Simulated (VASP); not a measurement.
# Sn4CO5 in VASP: single point with PBE+D3(BJ)

Aim: the single point of Sn4CO5 with PBE+D3(BJ).

Program: VASP 6.6.1. These are calculated values, not measurements. Logs are shortened: lines on timing, memory, paths and dates and some standing lists are left out, and cuts for length are marked.

## 1. The cell of the first run

The cell holds a slab with vacuum, 10 atoms: a = 3.836 Å, b = 6.114 Å, c = 23.572 Å, α = 90.00°, β = 90.00°, γ = 90.00°.

## 2. Single point, PBE+D3(BJ)

Contents of INCAR:

```
ALGO = Normal
DIPOL = 0.5 0.5 0.314
EDIFF = 1E-6
ENCUT = 520
GGA = PE
IDIPOL = 3
ISIF = 2
ISMEAR = 0
IVDW = 12
LASPH = True
LCHARG = False
LDIPOL = True
LREAL = False
LWAVE = False
NBANDS = 56
NELM = 100
PREC = Accurate
SIGMA = 0.1
```

Contents of KPOINTS:

```
k-points
0
Gamma
  7 5 1
```

Contents of POSCAR:

```
Sn4CO5
1.0
    3.8363721002      0.0000000000      0.0000000000
    0.0000000000      6.1139356385      0.0000000000
    0.0000000000      0.0000000000     23.5716647163
O Sn C
5 4 1
Direct
    0.0000000000      0.3937311023      0.1696952696
    0.5000000000      0.5905966535      0.2330578883
    0.0000000000      0.7891442537      0.2961091552
    0.5000000000      0.9914786425      0.3572791662
    0.7500000000      0.9914786425      0.4887930002
    0.5000000000      0.2462583299      0.2005207369
    0.0000000000      0.7380694259      0.2022324210
    0.5000000000      0.6484830666      0.3298598441
    0.0000000000      0.1189669685      0.3265941606
    0.7500000000      0.9914786425      0.5375803902
```

Potentials or basis: VASP PAW PBE potentials, release 64 (O, Sn_d, C).

Launch:

```sh
$ cat potpaw_PBE.64/O/POTCAR potpaw_PBE.64/Sn_d/POTCAR potpaw_PBE.64/C/POTCAR > POTCAR
$ mpirun -np 1 vasp_std > vasp.out
```

OUTCAR:

```text
EDIFF = 1E-6
   ENCUT = 520
   GGA = PE
   ISIF = 2
   ISMEAR = 0
   IVDW = 12
   LASPH = True
   LREAL = False
   NELM = 100
   PREC = Accurate
 IVDW          = 12

 ion  position               nearest neighbor table
   1  0.000  0.394  0.170-   6 2.24   6 2.24   7 2.24
   2  0.500  0.591  0.233-   7 2.24   7 2.24   6 2.24   8 2.31
   3  0.000  0.789  0.296-   9 2.14   7 2.23   8 2.25   8 2.25
   4  0.500  0.991  0.357-   9 2.19   9 2.19   8 2.19
   5  0.750  0.991  0.489-  10 1.15
   6  0.500  0.246  0.201-   1 2.24   1 2.24   2 2.24   7 3.57   7 3.57   9 3.62   9 3.62   7 3.65
                             7 3.65
   7  0.000  0.738  0.202-   3 2.23   2 2.24   2 2.24   1 2.24   6 3.57   6 3.57   8 3.61   8 3.61
                             6 3.65   6 3.65   9 3.74
   8  0.500  0.648  0.330-   4 2.19   3 2.25   3 2.25   2 2.31   9 3.46   9 3.46   7 3.61   7 3.61

   9  0.000  0.119  0.327-   3 2.14   4 2.19   4 2.19   8 3.46   8 3.46   6 3.62   6 3.62   7 3.74

  10  0.750  0.991  0.538-   5 1.15

  LATTYP: Found a simple orthorhombic cell.
 ALAT       =     3.8363721002
 B/A-ratio  =     1.5936763898
 C/A-ratio  =     6.1442592378

  Lattice vectors:

 A1 = (   3.8363721002,   0.0000000000,   0.0000000000)
 A2 = (   0.0000000000,   6.1139356385,   0.0000000000)
 A3 = (   0.0000000000,   0.0000000000,  23.5716647163)

Analysis of symmetry for initial positions (statically):
=====================================================================
 Subroutine PRICEL returns:
 Original cell was already a primitive cell.

 Routine SETGRP: Setting up the symmetry group for a
 simple orthorhombic supercell.

 Subroutine GETGRP returns: Found  1 space group operations
 (whereof  1 operations were pure point group operations)
 out of a pool of  8 trial point group operations.

The static configuration has the point symmetry C_1 .

Analysis of symmetry for dynamics (positions and initial velocities):
=====================================================================
 Subroutine PRICEL returns:
 Original cell was already a primitive cell.

 Routine SETGRP: Setting up the symmetry group for a
 simple orthorhombic supercell.

 Subroutine GETGRP returns: Found  1 space group operations
 (whereof  1 operations were pure point group operations)
 out of a pool of  8 trial point group operations.

The dynamic configuration has the point symmetry C_1 .

 Subroutine INISYM returns: Found  1 space group operations
 (whereof  1 operations are pure point group operations),
 and found     1 'primitive' translations

----------------------------------------------------------------------------------------

                                     Primitive cell

  volume of cell :     552.8812

  direct lattice vectors                    reciprocal lattice vectors
     3.836372100  0.000000000  0.000000000     0.260662932  0.000000000  0.000000000
     0.000000000  6.113935639  0.000000000     0.000000000  0.163560767  0.000000000
     0.000000000  0.000000000 23.571664716     0.000000000  0.000000000  0.042423817

  length of vectors
     3.836372100  6.113935639 23.571664716     0.260662932  0.163560767  0.042423817

  position of ions in fractional coordinates (direct lattice)
     0.000000000  0.393731102  0.169695270
     0.500000000  0.590596654  0.233057888
     0.000000000  0.789144254  0.296109155
     0.500000000  0.991478642  0.357279166
     0.750000000  0.991478642  0.488793000
     0.500000000  0.246258330  0.200520737
     0.000000000  0.738069426  0.202232421
     0.500000000  0.648483067  0.329859844
     0.000000000  0.118966968  0.326594161
     0.750000000  0.991478642  0.537580390

  ion indices of the primitive-cell ions
   primitive index   ion index
                 1           1
                 2           2
                 3           3
                 4           4
                 5           5
                 6           6
                 7           7
                 8           8
                 9           9
                10          10

----------------------------------------------------------------------------------------

 KPOINTS: k-points

Automatic generation of k-mesh.
 Grid dimensions read from file:
 generate k-points for:    7    5    1

 Generating k-lattice:

  Cartesian coordinates                     Fractional coordinates (reciprocal lattice)
     0.037237562  0.000000000  0.000000000     0.142857143  0.000000000  0.000000000
     0.000000000  0.032712153  0.000000000     0.000000000  0.200000000  0.000000000
     0.000000000  0.000000000  0.042423817     0.000000000  0.000000000  1.000000000

  Length of vectors
     0.037237562  0.032712153  0.042423817

  Shift w.r.t. Gamma in fractional coordinates (k-lattice)
     0.000000000  0.000000000  0.000000000

 Subroutine IBZKPT returns following result:
 ===========================================

 Found     18 irreducible k-points:

 Following reciprocal coordinates:
            Coordinates               Weight
  0.000000  0.000000  0.000000      1.000000
  0.142857  0.000000  0.000000      2.000000
  0.285714  0.000000  0.000000      2.000000
  0.428571  0.000000  0.000000      2.000000
  0.000000  0.200000  0.000000      2.000000
  0.142857  0.200000  0.000000      2.000000
[... 10 lines left out ...]
  0.428571  0.400000  0.000000      2.000000
  0.428571 -0.400000  0.000000      2.000000
   k-points           NKPTS =     18   k-points in BZ     NKDIM =     18   number of bands    NBANDS=     56
   number of dos      NEDOS =    301   number of ions     NIONS =     10
   total plane-waves  NPLWV = 259200
   dimension x,y,z NGX =    30 NGY =   48 NGZ =  180
   dimension x,y,z NGXF=    60 NGYF=   96 NGZF=  360
   ions per type =               5   4   1
   NGX,Y,Z   is equivalent  to a cutoff of  13.00, 13.05, 12.70 a.u.
   NGXF,Y,Z  is equivalent  to a cutoff of  26.00, 26.10, 25.39 a.u.
 SYSTEM =  unknown system
   PREC   = accura    normal or accurate (medium, high low for compatibility)
   ISTART =      0    job   : 0-new  1-cont  2-samecut
   ICHARG =      2    charge: 1-file 2-atom 10-const
   ISPIN  =      1    spin polarized calculation?
   LNONCOLLINEAR =      F non collinear calculations
   LSORBIT =      F    spin-orbit coupling
   LASPH  =      T    aspherical Exc in radial PAW
   ENCUT  =  520.0 eV  38.22 Ry    6.18 a.u.   7.13 11.37 43.83*2*pi/ulx,y,z
   NELM   =    100;   NELMIN=  2; NELMDL= -5     # of ELM steps
   EDIFF  = 0.1E-05   stopping-criterion for ELM
   LREAL  =      F    real-space projection
   EDIFFG = 0.1E-04   stopping-criterion for IOM
   NSW    =      0    number of steps for IOM
   IBRION =     -1    ionic relax: 0-MD 1-quasi-New 2-CG
   NFREE  =      0    steps in history (QN), initial steepest desc. (CG)
   ISIF   =      2    stress and relaxation
   ISYM   =      2    0-nonsym 1-usesym 2-fastsym
   POTIM  = 0.5000    time-step for ionic-motion
   TEBEG  =    0.0;   TEEND  =   0.0 temperature during run
   PSTRESS=    0.0 pullay stress
   NELECT =      90.0000    total number of electrons
   NUPDOWN=      -1.0000    fix difference up-down
   EMIN   =  10.00;   EMAX   =-10.00  energy-range for DOS
   EFERMI =   0.00;   METHOD = LEGACY
   ISMEAR =     0;   SIGMA  =   0.10  broadening in eV -4-tet -1-fermi 0-gaus
   EFERMI_NEDOS =   21; number of points for ismear=-14 and -15
   IALGO  =     38    algorithm
   IMIX   =      4    mixing-type and parameters
     AMIX     =   0.40;   BMIX     =  1.00
     AMIX_MAG =   1.60;   BMIX_MAG =  1.00
  volume/ion in A,a.u.               =      55.29       373.10
  Fermi-wavevector in a.u.,A,eV,Ry     =   0.893878  1.689185 10.871305  0.799018
  Thomas-Fermi vector in A             =   2.016012
   LORBIT       =      0    0 simple, 1 ext, 2 COOP (PROOUT), +10 PAW based schemes
   GGA     = PE    functional components
   LHFCALC =     F    Hartree Fock is set to
   AEXX    =    0.0000 exact exchange contribution
   IVDW    =    12    specifies the selected vdW correction
   LEPSILON=     F    determine dielectric tensor
   LRPA    =     F    only Hartree local field effects (RPA)
 non-spin polarized calculation
 Gauss-broadening in eV      SIGMA  =   0.10
  energy-cutoff  :      520.00
  volume of cell :      552.88
 maximum number of plane-waves:     14927
 NGX is ok and might be reduce to    30

 dipolmoment           0.000000      0.000000      0.000043 electrons x Angstroem

 number of electron      90.0000017 magnetization

 dipolmoment           0.000000      0.000000     -0.003203 electrons x Angstroem

 Free energy of the ion-electron system (eV)
  ---------------------------------------------------
  ext. energy  EPLUGINS =         0.00000000
  ---------------------------------------------------
  free energy    TOTEN  =       -59.05106247 eV

  energy without entropy =      -59.05106247  energy(sigma->0) =      -59.05106247

 E-fermi :  -0.9685     XC(G=0):  -3.8345

 val. band max:       -1.4159767215   @ k =   0.0000   0.0000   0.0000
 cond. band min:      -0.5121071245   @ k =   0.0000   0.2000   0.0000
 fundamental gap:      0.9038695970
 Fermi energy:        -0.9684743273

 k-point     1 :       0.0000    0.0000    0.0000
  band No.  band energies     occupation
      1     -26.2242      2.00000
      2     -23.0981      2.00000
      3     -22.9694      2.00000
      4     -22.9418      2.00000
      5     -22.8961      2.00000
      6     -22.8311      2.00000
[... 48 lines left out ...]
     55       3.2306      0.00000
     56       3.3788      0.00000

 k-point     2 :       0.1429    0.0000    0.0000
  band No.  band energies     occupation
      1     -26.2214      2.00000
      2     -23.0924      2.00000
      3     -22.9659      2.00000
      4     -22.9338      2.00000
      5     -22.8946      2.00000
      6     -22.8402      2.00000
[... 48 lines left out ...]
     55       3.0869      0.00000
     56       3.3403      0.00000

 k-point     3 :       0.2857    0.0000    0.0000
  band No.  band energies     occupation
      1     -26.2152      2.00000
      2     -23.0821      2.00000
      3     -22.9637      2.00000
      4     -22.9195      2.00000
      5     -22.8882      2.00000
      6     -22.8581      2.00000
[... 818 lines left out ...]
 k-point    17 :       0.4286    0.4000    0.0000
  band No.  band energies     occupation
      1     -26.2102      2.00000
      2     -23.0831      2.00000
      3     -22.9808      2.00000
      4     -22.9164      2.00000
      5     -22.8860      2.00000
      6     -22.8611      2.00000
[... 48 lines left out ...]
     55       3.7006      0.00000
     56       4.2575      0.00000

 k-point    18 :       0.4286   -0.4000    0.0000
  band No.  band energies     occupation
      1     -26.2102      2.00000
      2     -23.0831      2.00000
      3     -22.9808      2.00000
      4     -22.9164      2.00000
      5     -22.8860      2.00000
      6     -22.8611      2.00000
[... 48 lines left out ...]
     55       3.7035      0.00000
     56       4.2654      0.00000

------------------------ aborting loop because EDIFF is reached ----------------------------------------

 vacuum level on the upper side and lower side of the slab       (xc-potential included)        -0.159        -0.137

 Edisp (eV)   -1.29259

 E8    (eV) :    -0.5701

  FORCE on cell =-STRESS in cart. coord.  units (eV):
  Direction    XX          YY          ZZ          XY          YZ          ZX
  --------------------------------------------------------------------------------------
  -------------------------------------------------------------------------------------
  Total      -4.62454    -1.57110    -0.81615     0.00492     0.02521     0.07757
  in kB     -13.40130    -4.55286    -2.36509     0.01424     0.07305     0.22479
  external pressure =       -6.77 kB  Pullay stress =        0.00 kB

 VOLUME and BASIS-vectors are now :
 -----------------------------------------------------------------------------
  energy-cutoff  :      520.00
  volume of cell :      552.88
      direct lattice vectors                 reciprocal lattice vectors
     3.836372100  0.000000000  0.000000000     0.260662932  0.000000000  0.000000000
     0.000000000  6.113935639  0.000000000     0.000000000  0.163560767  0.000000000
     0.000000000  0.000000000 23.571664716     0.000000000  0.000000000  0.042423817

 POSITION                                       TOTAL-FORCE (eV/Angst)
 -----------------------------------------------------------------------------------
      0.00000      2.40725      4.00000        -0.000045     -0.330028      0.307914
      1.91819      3.61087      5.49356        -0.000259     -0.246206      0.384009
      0.00000      4.82478      6.97979        -0.003348     -0.019060      0.000250
      1.91819      6.06184      8.42166        -0.027949     -0.006780     -0.027981
      2.87728      6.06184     11.52166         0.039944      0.000424      0.754735
      1.91819      1.50561      4.72661         0.000261      1.257985     -0.109426
      0.00000      4.51251      4.76695         0.000042     -0.679383     -0.631405
      1.91819      3.96478      7.77535         0.000445     -0.051033      0.056076
      0.00000      0.72736      7.69837         0.002418      0.074969      0.006448
      2.87728      6.06184     12.67166        -0.011510     -0.000888     -0.740620
 -----------------------------------------------------------------------------------
    total drift:                               -0.000010      0.000538     -0.000686

  FREE ENERGIE OF THE ION-ELECTRON SYSTEM (eV)
  ---------------------------------------------------
  free  energy   TOTEN  =       -60.3436554709 eV

  energy  without entropy=      -60.3436554709  energy(sigma->0) =      -60.34365547

 vacuum level on the upper side and lower side of the slab         3.144         3.167
```

Run time: 22 min. Hardware: 1 thread of Intel Xeon 8481C, shared host; peak memory 0.85 GiB.

Results:

* Free energy: -60.3437 eV
* Largest force: 1.263 eV/Å
* Band gap on the k mesh: 0.90 eV (least direct gap 0.95 eV)
* Dispersion energy per atom: -0.129 eV

Forces on the atoms (eV/Å):
```
O    0.000 -0.330  0.308
O    0.000 -0.246  0.384
O   -0.003 -0.019  0.000
O   -0.028 -0.007 -0.028
O    0.040  0.000  0.755
Sn   0.000  1.258 -0.109
Sn   0.000 -0.679 -0.631
Sn   0.000 -0.051  0.056
Sn   0.002  0.075  0.006
C   -0.012 -0.001 -0.741
```

Levels at points of the mesh, in eV from the valence-band top:
```tsv
k point	band 42	band 43	band 44	band 45	band 46	band 47	band 48	band 49
(0.00, 0.00, 0.00)	-2.24	-2.22	-0.72	0.00	0.95	2.08	2.13	2.67
```

Caveat: spin-orbit coupling is left out, which moves the levels of the heavy elements.
